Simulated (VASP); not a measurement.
Here is a VASP 6.6.1 calculation.

File INCAR:

```
SYSTEM = BSe2
PREC = Accurate ; ENCUT = 500
EDIFF = 1E-6 ; ISMEAR = 1
SIGMA = 0.0277 ; LREAL = .FALSE.
LASPH = .TRUE. ; NELM = 120
ALGO = Normal ; ISIF = 2
LWAVE = .FALSE. ; LCHARG = .FALSE.
GGA = PE ; NBANDS = 24
ISYM = 0 ; GGA_COMPAT = .FALSE.
```

KPOINTS

```
Automatic mesh
0
G
  4 4 2
  0 0 0
```

POSCAR

```
BSe2
1.0
    3.1597980000      2.8002310000      0.0000000000
    3.1597980000     -2.8002310000      0.0000000000
    0.0000000000      0.0000000000     -8.7486950000
B Se
2 4
Direct
    0.0000000000      0.0000000000      0.0000000000
    0.5000000000      0.5000000000      0.5000000000
    0.2139400000      0.7860600000      0.8766900000
    0.2860600000      0.7139400000      0.3766900000
    0.7860600000      0.2139400000      0.1233100000
    0.7139400000      0.2860600000      0.6233100000
```

Potentials or basis: VASP PAW PBE potentials, release 64 (B, Se).

Run with:

```bash
$ cat potpaw_PBE.64/B/POTCAR potpaw_PBE.64/Se/POTCAR > POTCAR
$ mpirun -np 1 vasp_std > vasp.out
```

Q: What does it give for the band gap on the k mesh?

A: Zero (bands 15 and 16 overlap by 0.76 eV).

Q: What does it give for the pressure?

A: 20.0 GPa.

Q: Predict the largest force.

A: 8.590 eV/Å.

Stress tensor (GPa, compression positive):
```
 0.52  0.00  0.00
 0.00 33.69  0.00
 0.00  0.00 25.88
```

Caveat: the k points lie up to 0.37 Å⁻¹ apart, too coarse for converged energies and pressures of a metal; forces of over 1 eV/Å act on the atoms, so gaps and moduli don't describe the material at rest.

Cost: the PBE single point behind this (6 atoms in its input) took 87 s on one MPI rank of Intel Xeon (Emerald Rapids). The host was shared with other jobs.
